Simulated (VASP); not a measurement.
# SnO2 (Pbcn) in VASP: relaxation of cell and atoms with PBE

Aim: the relaxation of cell and atoms of SnO2 with PBE.

Everything below comes from runs of VASP 6.6.1. Logs are shortened: lines on timing, memory, paths and dates and some standing lists are left out, and cuts for length are marked.

### Step 1. The cell of the first run

The structure is orthorhombic, space group Pbcn (No. 60). The conventional cell has a = 4.788 Å, b = 5.823 Å, c = 5.307 Å, α = 90.00°, β = 90.00°, γ = 90.00°. Within 2.7 Å of Sn (site symmetry 2) lie 6 O at 2.06 to 2.14 Å. O (site symmetry 1) has 3 Sn at 2.06 to 2.14 Å and 1 O at 2.67 Å within 2.7 Å.

### Step 2. Relaxation of cell and atoms, PBE

Contents of INCAR:

```
ALGO = Normal
EDIFF = 1E-7
EDIFFG = -0.01
ENCUT = 600
GGA = PE
GGA_COMPAT = F
IBRION = 2
ISIF = 3
ISMEAR = 0
KPAR = 4
LASPH = T
LCHARG = F
LREAL = F
LWAVE = F
NELM = 120
NELMIN = 4
NSW = 100
PREC = Accurate
SIGMA = 0.02
```

Contents of KPOINTS:

```
k-points
0
Gamma
  6 6 6
```

Contents of POSCAR:

```
SnO2
1.0
    4.7882822638      0.0000000000      0.0000000000
    0.0000000000      5.8225653461      0.0000000000
    0.0000000000      0.0000000000      5.3071153310
Sn O
4 8
Direct
    0.5000000000      0.6652246670      0.7500000000
    0.0000000000      0.8347753330      0.2500000000
    0.5000000000      0.3347753330      0.2500000000
    0.0000000000      0.1652246670      0.7500000000
    0.7300820363      0.6072753691      0.0783814682
    0.2300820363      0.8927246309      0.9216185318
    0.7699179637      0.8927246309      0.5783814682
    0.2699179637      0.6072753691      0.4216185318
    0.7300820363      0.3927246309      0.5783814682
    0.2300820363      0.1072753691      0.4216185318
    0.7699179637      0.1072753691      0.0783814682
    0.2699179637      0.3927246309      0.9216185318
```

Potentials or basis: VASP PAW PBE potentials, release 64 (Sn_d, O).

Command:

```sh
$ cat potpaw_PBE.64/Sn_d/POTCAR potpaw_PBE.64/O/POTCAR > POTCAR
$ mpirun -np 4 vasp_std > vasp.out
```

OUTCAR:

```text
EDIFF = 1E-7
   EDIFFG = -0.01
   ENCUT = 600
   GGA = PE
   IBRION = 2
   ISIF = 3
   ISMEAR = 0
   LASPH = T
   LREAL = F
   NELM = 120
   NELMIN = 4
   NSW = 100
   PREC = Accurate

 ion  position               nearest neighbor table
   1  0.500  0.665  0.750-   6 2.06   7 2.06   5 2.09   8 2.09   9 2.14  12 2.14   3 3.28   3 3.28
                             2 3.71   2 3.71   2 3.71   2 3.71
   2  0.000  0.835  0.250-   5 2.06   8 2.06   7 2.09   6 2.09  10 2.14  11 2.14   4 3.28   4 3.28
                             1 3.71   1 3.71   1 3.71   1 3.71
   3  0.500  0.335  0.250-  10 2.06  11 2.06   9 2.09  12 2.09   5 2.14   8 2.14   1 3.28   1 3.28
                             4 3.71   4 3.71   4 3.71   4 3.71
   4  0.000  0.165  0.750-   9 2.06  12 2.06  11 2.09  10 2.09   6 2.14   7 2.14   2 3.28   2 3.28
                             3 3.71   3 3.71   3 3.71   3 3.71
   5  0.730  0.607  0.078-   2 2.06   1 2.09   3 2.14
   6  0.230  0.893  0.922-   1 2.06   2 2.09   4 2.14
   7  0.770  0.893  0.578-   1 2.06   2 2.09   4 2.14
   8  0.270  0.607  0.422-   2 2.06   1 2.09   3 2.14
   9  0.730  0.393  0.578-   4 2.06   3 2.09   1 2.14
  10  0.230  0.107  0.422-   3 2.06   4 2.09   2 2.14
  11  0.770  0.107  0.078-   3 2.06   4 2.09   2 2.14
  12  0.270  0.393  0.922-   4 2.06   3 2.09   1 2.14

  LATTYP: Found a simple orthorhombic cell.
 ALAT       =     4.7882822638
 B/A-ratio  =     1.1083547374
 C/A-ratio  =     1.2160029475

  Lattice vectors:

 A1 = (  -4.7882822638,   0.0000000000,   0.0000000000)
 A2 = (   0.0000000000,   0.0000000000,   5.3071153310)
 A3 = (   0.0000000000,   5.8225653461,   0.0000000000)

Analysis of symmetry for initial positions (statically):
=====================================================================
 Subroutine PRICEL returns:
 Original cell was already a primitive cell.

 Routine SETGRP: Setting up the symmetry group for a
 simple orthorhombic supercell.

 Subroutine GETGRP returns: Found  8 space group operations
 (whereof  2 operations were pure point group operations)
 out of a pool of  8 trial point group operations.

The static configuration has the point symmetry S_2 .
 The point group associated with its full space group is D_2h.

Analysis of symmetry for dynamics (positions and initial velocities):
=====================================================================
 Subroutine PRICEL returns:
 Original cell was already a primitive cell.

 Routine SETGRP: Setting up the symmetry group for a
 simple orthorhombic supercell.

 Subroutine GETGRP returns: Found  8 space group operations
 (whereof  2 operations were pure point group operations)
 out of a pool of  8 trial point group operations.

[... 133 lines left out ...]
   NUPDOWN=      -1.0000    fix difference up-down
   EMIN   =  10.00;   EMAX   =-10.00  energy-range for DOS
   EFERMI =   0.00;   METHOD = LEGACY
   ISMEAR =     0;   SIGMA  =   0.02  broadening in eV -4-tet -1-fermi 0-gaus
   EFERMI_NEDOS =   21; number of points for ismear=-14 and -15
   IALGO  =     38    algorithm
   IMIX   =      4    mixing-type and parameters
     AMIX     =   0.40;   BMIX     =  1.00
     AMIX_MAG =   1.60;   BMIX_MAG =  1.00
  volume/ion in A,a.u.               =      12.33        83.21
  Fermi-wavevector in a.u.,A,eV,Ry     =   1.455577  2.750641 28.826707  2.118703
  Thomas-Fermi vector in A             =   2.572595
   LORBIT       =      0    0 simple, 1 ext, 2 COOP (PROOUT), +10 PAW based schemes
   GGA     = PE    functional components
   LHFCALC =     F    Hartree Fock is set to
   AEXX    =    0.0000 exact exchange contribution
   IVDW    =     0    specifies the selected vdW correction
   LEPSILON=     F    determine dielectric tensor
   LRPA    =     F    only Hartree local field effects (RPA)
 conjugate gradient relaxation of ions
 non-spin polarized calculation
 Gauss-broadening in eV      SIGMA  =   0.02
  energy-cutoff  :      600.00
  volume of cell :      147.96
 maximum number of plane-waves:      4976
 NGX is ok and might be reduce to    40

--------------------------------------- Ionic step        1  -------------------------------------------

 number of electron     104.0000013 magnetization

 Free energy of the ion-electron system (eV)
  ---------------------------------------------------
  ext. energy  EPLUGINS =         0.00000000
  ---------------------------------------------------
  free energy    TOTEN  =       -74.42436327 eV

  energy without entropy =      -74.42436327  energy(sigma->0) =      -74.42436327

------------------------ aborting loop because EDIFF is reached ----------------------------------------

  FORCE on cell =-STRESS in cart. coord.  units (eV):
  Direction    XX          YY          ZZ          XY          YZ          ZX
  --------------------------------------------------------------------------------------
  -------------------------------------------------------------------------------------
  Total        0.4035112      0.4573095      0.4199443      0.0000000      0.0000000      0.0000000
  in kB        4.3693165      4.9518579      4.5472587      0.0000000      0.0000000      0.0000000
  external PRESSURE =       4.6228111 kB  Pullay stress =       0.0000000 kB
[... 125 lines left out ...]
--------------------------------------- Ionic step        4  -------------------------------------------

 number of electron     104.0000011 magnetization

 Free energy of the ion-electron system (eV)
  ---------------------------------------------------
  ext. energy  EPLUGINS =         0.00000000
  ---------------------------------------------------
  free energy    TOTEN  =       -74.42498991 eV

  energy without entropy =      -74.42498991  energy(sigma->0) =      -74.42498991

 E-fermi :   5.6031     XC(G=0): -11.1040

 val. band max:        5.4249081332   @ k =   0.3333   0.0000   0.0000
 cond. band min:       6.3820853508   @ k =   0.0000   0.0000   0.0000
 fundamental gap:      0.9571772176
 Fermi energy:         5.6030623189

 k-point     1 :       0.0000    0.0000    0.0000
  band No.  band energies     occupation
      1     -15.2027      2.00000
      2     -15.0756      2.00000
      3     -15.0044      2.00000
      4     -14.7481      2.00000
      5     -14.6486      2.00000
      6     -14.5064      2.00000
[... 1549 lines left out ...]
     61      15.2283      0.00000
     62      15.2283      0.00000

 [... further k-points ...]

------------------------ aborting loop because EDIFF is reached ----------------------------------------

  FORCE on cell =-STRESS in cart. coord.  units (eV):
  Direction    XX          YY          ZZ          XY          YZ          ZX
  --------------------------------------------------------------------------------------
  -------------------------------------------------------------------------------------
  Total       -0.0038078      0.0029569      0.0013943      0.0000000      0.0000000      0.0000000
  in kB       -0.0411266      0.0319366      0.0150599      0.0000000      0.0000000      0.0000000
  external PRESSURE =       0.0019566 kB  Pullay stress =       0.0000000 kB
[... 27 lines left out ...]
  FREE ENERGIE OF THE ION-ELECTRON SYSTEM (eV)
  ---------------------------------------------------
  free  energy   TOTEN  =       -74.4249899099 eV

  energy  without entropy=      -74.4249899099  energy(sigma->0) =      -74.42498991

 reached required accuracy - stopping structural energy minimisation
```

It took 13 min on 4 MPI ranks of Oxide Virtual Turin-like, shared host; peak memory 0.61 GiB.

Results:

| Quantity | Value |
| --- | --- |
| Free energy | -74.4250 eV |
| Relaxed volume | 12.36 Å³/atom |
| Relaxed cell | a = 4.792 Å, b = 5.829 Å, c = 5.311 Å, α = 90.00°, β = 90.00°, γ = 90.00° |
| Space group after relaxing (to 0.1 Å) | Pbcn (No. 60) |
| Energy gained by relaxing | 0.1 meV/atom |
| Ionic steps | 4 |
| Pressure after relaxing | 0.0 GPa |
| Largest force after relaxing | 0.006 eV/Å |
| Band gap on the k mesh | 0.96 eV (least direct gap 0.97 eV) |

Forces in eV/Å, atoms in the order of the input:
```
Sn   0.000  0.005  0.000
Sn   0.000 -0.005  0.000
Sn   0.000 -0.005  0.000
Sn   0.000  0.005  0.000
O    0.005 -0.002 -0.002
O    0.005  0.002  0.002
O   -0.005  0.002 -0.002
O   -0.005 -0.002  0.002
O    0.005  0.002 -0.002
O    0.005 -0.002  0.002
O   -0.005 -0.002 -0.002
O   -0.005  0.002  0.002
```

Step by step:
| step | energy change (eV) | largest force (eV/Å) | pressure (GPa) | volume (Å³) |
| --- | --- | --- | --- | --- |
| 1 | 0.0000 | 0.0192 | 0.46 | 147.96 |
| 2 | 0.0000 | 0.0064 | -0.47 | 148.73 |
| 3 | -0.0006 | 0.0111 | -0.02 | 148.35 |
| 4 | -0.0006 | 0.0062 | 0.00 | 148.34 |

Final structure:
```cif
data_structure
_symmetry_space_group_name_H-M 'P 1'
_symmetry_Int_Tables_number 1
_cell_length_a 4.7921
_cell_length_b 5.8285
_cell_length_c 5.3110
_cell_angle_alpha 90.000
_cell_angle_beta 90.000
_cell_angle_gamma 90.000
_cell_volume 148.34
loop_
_atom_site_label
_atom_site_type_symbol
_atom_site_fract_x
_atom_site_fract_y
_atom_site_fract_z
_atom_site_occupancy
Sn1 Sn 0.50000 0.66515 0.75000 1
Sn2 Sn 0.00000 0.83485 0.25000 1
Sn3 Sn 0.50000 0.33485 0.25000 1
Sn4 Sn 0.00000 0.16515 0.75000 1
O1 O 0.73006 0.60713 0.07829 1
O2 O 0.23006 0.89287 0.92171 1
O3 O 0.76994 0.89287 0.57829 1
O4 O 0.26994 0.60713 0.42171 1
O5 O 0.73006 0.39287 0.57829 1
O6 O 0.23006 0.10713 0.42171 1
O7 O 0.76994 0.10713 0.07829 1
O8 O 0.26994 0.39287 0.92171 1
```

Caveat: spin-orbit coupling is left out, which moves the levels of the heavy elements.
